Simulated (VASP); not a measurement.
Wanted: the native input for a VASP 6.6.1 run.

* Task: single point
* Functional: PBEsol
* Potentials or basis: VASP PAW PBE potentials, release 64 (C_h, O_h)
* Cutoff: 1000 eV
* k mesh: 2 × 2 × 1
* Occupations: fermi-dirac, width 0.02 eV
* Spin: no spin polarisation
* Dipole correction: no
* Further INCAR settings: LREAL = Auto; ALGO = Normal; EDIFF = 1e-06; NBANDS = 57; NELMDL = -8

The structure of C19O lies in POSCAR:

```
C19O
1.0
    7.3980000000      0.0000000000      0.0000000000
   -3.6990000000      6.4068560000      0.0000000000
    0.0000000000      0.0000000000     11.0000000000
C O
19 1
Direct
    0.0221861533      0.0156156155      0.0715456364
    0.2425160253      0.1257790092      0.0715085455
    0.0216365487      0.3466815861      0.0716035455
    0.2431040377      0.4574121847      0.0715847273
    0.0199377621      0.6805884197      0.0716165455
    0.2447834517      0.7929926941      0.0716238182
    0.3549191979      0.0133204180      0.0715679091
    0.5764012064      0.1240619424      0.0715670909
    0.3532302920      0.3472486349      0.0714726364
    0.5780502705      0.4596323064      0.0714930000
    0.3554923160      0.6822230748      0.0716456364
    0.5758150176      0.7924115978      0.0715797273
    0.6865855487      0.0139140009      0.0715785455
    0.9114481956      0.1263565156      0.0715780909
    0.6888324118      0.3489143505      0.0715462727
    0.9091859822      0.4590824267      0.0716180909
    0.6882596518      0.6800099768      0.0715074545
    0.9097630260      0.7907607101      0.0715390909
    0.5729465331      0.5760504060      0.3710067273
    0.7216487464      0.6254367197      0.4243017273
```

The input as run:

INCAR

```
SYSTEM = C19O
PREC = Accurate ; ENCUT = 1000
EDIFF = 1E-6 ; ISMEAR = -1
SIGMA = 0.02 ; LREAL = Auto
LASPH = .True. ; NELM = 120
ALGO = Normal ; ISIF = 2
LWAVE = .False. ; LCHARG = .False.
GGA = PS ; NBANDS = 57
GGA_COMPAT = .False. ; NELMDL = -8
```

KPOINTS

```
regular mesh
0
Gamma
  2 2 1
  0 0 0
```

Potentials or basis: VASP PAW PBE potentials, release 64 (C_h, O_h).

Run with:

```bash
$ cat potpaw_PBE.64/C_h/POTCAR potpaw_PBE.64/O_h/POTCAR > POTCAR
$ mpirun -np 1 vasp_std > vasp.out
```

It gave:

* Largest force: 0.088 eV/Å
* Band gap on the k mesh: 0.21 eV

Caveat: the k points lie up to 0.49 Å⁻¹ apart; there is no dipole correction, which matters where the two faces differ; the PAW data sets were made with another functional, which shifts forces and pressure a little.

Run time: 14 min on 1 thread of Intel(R) Xeon(R) Platinum 8375C CPU @ 2.90GHz (Ice Lake) (shared host), peak memory 1.4 GiB.
